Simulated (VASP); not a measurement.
# Cu (P-1) in VASP: single point with PBEsol

Aim: the single point of Cu with PBEsol.

All numbers are computed with VASP 6.6.1; they aren't measurements. Logs are shortened: lines on timing, memory, paths and dates and some standing lists are left out, and cuts for length are marked.

### Step 1. The cell of the first run

The typed cell holds 2 atoms: a = 2.521 Å, b = 2.521 Å, c = 4.117 Å, α = 90.00°, β = 90.00°, γ = 120.00°.

### Step 2. Single point, PBEsol (atom 2 moved 0.30 Å)

INCAR

```
SYSTEM = Cu
ALGO = Fast
EDIFF = 1E-7
ENCUT = 520
GGA = PS
ISIF = 2
ISMEAR = 0
LASPH = .True.
LCHARG = .False.
LREAL = .False.
LWAVE = .False.
NBANDS = 18
NELM = 80
PREC = Accurate
SIGMA = 0.15
```

KPOINTS

```
k-points
0
Gamma
  18 18 8
  0 0 0
```

POSCAR

```
Cu
1.0
    2.5205910273      0.0000000000      0.0000000000
   -1.2602955137      2.1828958622      0.0000000000
    0.0000000000      0.0000000000      4.1165232714
Cu
2
Direct
    0.3327982868      0.6077482340      0.2561621287
    0.6672017132      0.3922517660      0.7438378713
```

Potentials or basis: VASP PAW PBE potentials, release 64 (Cu).

Started as:

```console
> cat potpaw_PBE.64/Cu/POTCAR > POTCAR
> mpirun -np 1 vasp_std > vasp.out
```

OUTCAR:

```text
SYSTEM = Cu
   EDIFF = 1E-7
   ENCUT = 520
   GGA = PS
   ISIF = 2
   ISMEAR = 0
   LASPH = .True.
   LREAL = .False.
   NELM = 80
   PREC = Accurate

 ion  position               nearest neighbor table
   1  0.333  0.608  0.256-   2 2.34   2 2.43   2 2.50   2 2.58   2 2.64   2 2.72
   2  0.667  0.392  0.744-   1 2.34   1 2.43   1 2.50   1 2.58   1 2.64   1 2.72

  LATTYP: Found a hexagonal cell.
 ALAT       =     2.5205910273
 C/A-ratio  =     1.6331579486

  Lattice vectors:

 A1 = (   2.5205910273,   0.0000000000,   0.0000000000)
 A2 = (  -1.2602955137,   2.1828958622,   0.0000000000)
 A3 = (   0.0000000000,   0.0000000000,   4.1165232714)

Analysis of symmetry for initial positions (statically):
=====================================================================
 Subroutine PRICEL returns:
 Original cell was already a primitive cell.

 Routine SETGRP: Setting up the symmetry group for a
 hexagonal supercell.

 Subroutine GETGRP returns: Found  2 space group operations
 (whereof  2 operations were pure point group operations)
 out of a pool of 24 trial point group operations.

The static configuration has the point symmetry S_2 .

Analysis of symmetry for dynamics (positions and initial velocities):
=====================================================================
 Subroutine PRICEL returns:
 Original cell was already a primitive cell.

 Routine SETGRP: Setting up the symmetry group for a
 hexagonal supercell.

 Subroutine GETGRP returns: Found  2 space group operations
 (whereof  2 operations were pure point group operations)
 out of a pool of 24 trial point group operations.

The dynamic configuration has the point symmetry S_2 .

 Subroutine INISYM returns: Found  2 space group operations
 (whereof  2 operations are pure point group operations),
 and found     1 'primitive' translations

----------------------------------------------------------------------------------------

                                     Primitive cell

  volume of cell :      22.6499

  direct lattice vectors                    reciprocal lattice vectors
     2.520591027  0.000000000  0.000000000     0.396732349  0.229053529  0.000000000
    -1.260295514  2.182895862  0.000000000     0.000000000  0.458107057  0.000000000
     0.000000000  0.000000000  4.116523271     0.000000000  0.000000000  0.242923441

  length of vectors
     2.520591027  2.520591027  4.116523271     0.458107057  0.458107057  0.242923441

  position of ions in fractional coordinates (direct lattice)
     0.332798287  0.607748234  0.256162129
     0.667201713  0.392251766  0.743837871

  ion indices of the primitive-cell ions
   primitive index   ion index
                 1           1
                 2           2

----------------------------------------------------------------------------------------

 KPOINTS: k-points

Automatic generation of k-mesh.
 Grid dimensions read from file:
 generate k-points for:   18   18    8

 Generating k-lattice:

  Cartesian coordinates                     Fractional coordinates (reciprocal lattice)
     0.022040686  0.012725196  0.000000000     0.055555556  0.000000000  0.000000000
     0.000000000  0.025450392  0.000000000     0.000000000  0.055555556  0.000000000
     0.000000000  0.000000000  0.030365430     0.000000000  0.000000000  0.125000000

  Length of vectors
     0.025450392  0.025450392  0.030365430

  Shift w.r.t. Gamma in fractional coordinates (k-lattice)
     0.000000000  0.000000000  0.000000000

 Subroutine IBZKPT returns following result:
 ===========================================

 Found   1300 irreducible k-points:

 Following reciprocal coordinates:
            Coordinates               Weight
  0.000000  0.000000  0.000000      1.000000
  0.055556  0.000000  0.000000      2.000000
  0.000000  0.055556  0.000000      2.000000
 -0.055556  0.055556  0.000000      2.000000
  0.111111  0.000000  0.000000      2.000000
  0.000000  0.111111  0.000000      2.000000
[... 16 lines left out ...]
  0.444444  0.000000  0.000000      2.000000
  0.000000  0.444444  0.000000      2.000000
 [... further k-points ...]
   k-points           NKPTS =   1300   k-points in BZ     NKDIM =   1300   number of bands    NBANDS=     18
   number of dos      NEDOS =    301   number of ions     NIONS =      2
   total plane-waves  NPLWV =  12800
   dimension x,y,z NGX =    20 NGY =   20 NGZ =   32
   dimension x,y,z NGXF=    40 NGYF=   40 NGZF=   64
   ions per type =               2
   NGX,Y,Z   is equivalent  to a cutoff of  13.19, 13.19, 12.92 a.u.
   NGXF,Y,Z  is equivalent  to a cutoff of  26.38, 26.38, 25.85 a.u.
 SYSTEM =  Cu
   PREC   = accura    normal or accurate (medium, high low for compatibility)
   ISTART =      0    job   : 0-new  1-cont  2-samecut
   ICHARG =      2    charge: 1-file 2-atom 10-const
   ISPIN  =      1    spin polarized calculation?
   LNONCOLLINEAR =      F non collinear calculations
   LSORBIT =      F    spin-orbit coupling
   LASPH  =      T    aspherical Exc in radial PAW
   ENCUT  =  520.0 eV  38.22 Ry    6.18 a.u.   4.69  4.69  7.65*2*pi/ulx,y,z
   NELM   =     80;   NELMIN=  2; NELMDL= -5     # of ELM steps
   EDIFF  = 0.1E-06   stopping-criterion for ELM
   LREAL  =      F    real-space projection
   EDIFFG = 0.1E-05   stopping-criterion for IOM
   NSW    =      0    number of steps for IOM
   IBRION =     -1    ionic relax: 0-MD 1-quasi-New 2-CG
   NFREE  =      0    steps in history (QN), initial steepest desc. (CG)
   ISIF   =      2    stress and relaxation
   ISYM   =      2    0-nonsym 1-usesym 2-fastsym
   POTIM  = 0.5000    time-step for ionic-motion
   TEBEG  =    0.0;   TEEND  =   0.0 temperature during run
   PSTRESS=    0.0 pullay stress
   NELECT =      22.0000    total number of electrons
   NUPDOWN=      -1.0000    fix difference up-down
   EMIN   =  10.00;   EMAX   =-10.00  energy-range for DOS
   EFERMI =   0.00;   METHOD = LEGACY
   ISMEAR =     0;   SIGMA  =   0.15  broadening in eV -4-tet -1-fermi 0-gaus
   EFERMI_NEDOS =   21; number of points for ismear=-14 and -15
   IALGO  =     68    algorithm
   IMIX   =      4    mixing-type and parameters
     AMIX     =   0.40;   BMIX     =  1.00
     AMIX_MAG =   1.60;   BMIX_MAG =  1.00
  volume/ion in A,a.u.               =      11.32        76.42
  Fermi-wavevector in a.u.,A,eV,Ry     =   1.621289  3.063792 35.763969  2.628578
  Thomas-Fermi vector in A             =   2.715089
   LORBIT       =      0    0 simple, 1 ext, 2 COOP (PROOUT), +10 PAW based schemes
   GGA     = PS    functional components
   LHFCALC =     F    Hartree Fock is set to
   AEXX    =    0.0000 exact exchange contribution
   IVDW    =     0    specifies the selected vdW correction
   LEPSILON=     F    determine dielectric tensor
   LRPA    =     F    only Hartree local field effects (RPA)
 non-spin polarized calculation
 RMM-DIIS sequential band-by-band and
 Gauss-broadening in eV      SIGMA  =   0.15
  energy-cutoff  :      520.00
  volume of cell :       22.65
 maximum number of plane-waves:       628
   NGX =  9   NGY =  9   NGZ = 15

 number of electron      22.0000015 magnetization

 Free energy of the ion-electron system (eV)
  ---------------------------------------------------
  ext. energy  EPLUGINS =         0.00000000
  ---------------------------------------------------
  free energy    TOTEN  =        -8.52508673 eV

  energy without entropy =       -8.51698892  energy(sigma->0) =       -8.52103782

 E-fermi :   7.9016     XC(G=0): -13.1492

 val. band max:        7.9012754676   @ k =  -0.4444   0.2222   0.5000
 cond. band min:       7.9039510295   @ k =   0.4444  -0.1667   0.5000
 fundamental gap:      0.0026755619
 Fermi energy:         7.9016319431

 k-point     1 :       0.0000    0.0000    0.0000
  band No.  band energies     occupation
      1      -1.7822      2.00000
      2       2.6043      2.00000
      3       4.5243      2.00000
      4       4.7804      2.00000
      5       4.9330      2.00000
      6       5.0134      2.00000
[... 10 lines left out ...]
     17      31.5467      0.00000
     18      31.9617      0.00000

 k-point     2 :       0.0556    0.0000    0.0000
  band No.  band energies     occupation
      1      -1.6791      2.00000
      2       2.6664      2.00000
      3       4.5241      2.00000
      4       4.7823      2.00000
      5       4.9541      2.00000
      6       5.0037      2.00000
[... 10 lines left out ...]
     17      32.5056      0.00000
     18      32.5798      0.00000

 k-point     3 :       0.0000    0.0556    0.0000
  band No.  band energies     occupation
      1      -1.6796      2.00000
      2       2.6622      2.00000
      3       4.5193      2.00000
      4       4.8190      2.00000
      5       4.9240      2.00000
      6       5.0125      2.00000
[... 10 lines left out ...]
     17      32.5524      0.00000
     18      32.8955      0.00000

 k-point     4 :      -0.0556    0.0556    0.0000
  band No.  band energies     occupation
      1      -1.6787      2.00000
      2       2.6676      2.00000
      3       4.5137      2.00000
      4       4.7743      2.00000
      5       4.9609      2.00000
      6       5.0237      2.00000
[... 375 lines left out ...]
      4       4.2436      2.00000
      5       4.4689      2.00000
      6       4.8521      2.00000
[... 10 lines left out ...]
     17      22.0319      0.00000
     18      27.1188      0.00000

 k-point    23 :       0.4444    0.0000    0.0000
  band No.  band energies     occupation
      1       2.7100      2.00000
      2       3.2729      2.00000
      3       3.4184      2.00000
      4       4.6369      2.00000
      5       4.6925      2.00000
      6       4.8726      2.00000
[... 10 lines left out ...]
     17      21.9850      0.00000
     18      26.0744      0.00000

 k-point    24 :       0.0000    0.4444    0.0000
  band No.  band energies     occupation
      1       2.4808      2.00000
      2       3.1405      2.00000
      3       3.1979      2.00000
      4       4.6549      2.00000
      5       5.0029      2.00000
      6       5.1131      2.00000
[... 10 lines left out ...]
     17      21.5832      0.00000
     18      27.1759      0.00000

 [... further k-points ...]

------------------------ aborting loop because EDIFF is reached ----------------------------------------

  FORCE on cell =-STRESS in cart. coord.  units (eV):
  Direction    XX          YY          ZZ          XY          YZ          ZX
  --------------------------------------------------------------------------------------
  -------------------------------------------------------------------------------------
  Total        0.6339937     -0.4317522      0.7547113     -0.1912676     -0.1113232      0.1378311
  in kB       44.8466034    -30.5407111     53.3857629    -13.5296332     -7.8746355      9.7497110
  external PRESSURE =      22.5638851 kB  Pullay stress =       0.0000000 kB

 VOLUME and BASIS-vectors are now :
 -----------------------------------------------------------------------------
  energy-cutoff  :      520.00
  volume of cell :       22.65
      direct lattice vectors                 reciprocal lattice vectors
     2.520591027  0.000000000  0.000000000     0.396732349  0.229053529  0.000000000
    -1.260295514  2.182895862  0.000000000     0.000000000  0.458107057  0.000000000
     0.000000000  0.000000000  4.116523271     0.000000000  0.000000000  0.242923441

 POSITION                                       TOTAL-FORCE (eV/Angst)
 -----------------------------------------------------------------------------------
      0.07291      1.32665      1.05450        -0.371222      0.282770     -0.465222
      1.18739      0.85624      3.06203         0.371222     -0.282770      0.465222
 -----------------------------------------------------------------------------------
    total drift:                                0.000000     -0.000000      0.000000

  FREE ENERGIE OF THE ION-ELECTRON SYSTEM (eV)
  ---------------------------------------------------
  free  energy   TOTEN  =        -8.5250867283 eV

  energy  without entropy=       -8.5169889165  energy(sigma->0) =       -8.52103782
```

Wall time 24 min (1 thread of Intel Xeon 8259CL, shared host); peak memory 0.48 GiB.

What came out:

* Free energy: -8.5251 eV
* Pressure: 2.3 GPa
* Largest force: 0.659 eV/Å
* Band gap on the k mesh: zero (bands 11 and 12 overlap by 6.10 eV)

Forces on the atoms (eV/Å):
```
Cu  -0.371  0.283 -0.465
Cu   0.371 -0.283  0.465
```

Levels at points of the mesh, in eV from the Fermi level:
```csv
k point,band 8,band 9,band 10,band 11,band 12,band 13,band 14,band 15
"(0.00, 0.00, 0.00)",-2.70,-2.17,-2.07,-1.54,-1.12,3.99,21.22,22.22
"(0.50, 0.00, 0.00)",-1.81,-1.63,-1.55,0.02,1.66,7.91,8.44,10.87
"(0.00, 0.50, 0.00)",-1.62,-1.58,-1.57,-0.56,2.24,6.94,7.45,11.68
"(0.50, 0.50, 0.00)",-1.69,-1.68,-1.50,0.61,1.05,8.98,9.54,9.89
"(0.00, 0.00, 0.50)",-2.98,-2.15,-2.01,-1.95,-1.94,12.48,13.13,22.48
"(0.50, 0.00, 0.50)",-1.80,-1.59,-1.56,0.38,0.51,5.02,5.14,15.99
"(0.00, 0.50, 0.50)",-2.15,-1.58,-1.57,1.04,1.22,4.41,4.55,16.27
"(0.50, 0.50, 0.50)",-1.59,-1.56,-1.53,-0.05,0.00,5.39,5.43,16.24
```

Caveat: the cell differs from its parent crystal (atom 2 moved 0.30 Å); the stress differs along the axes, from -3 to 5 GPa; the PAW data sets were made with another functional, which shifts forces and pressure a little.
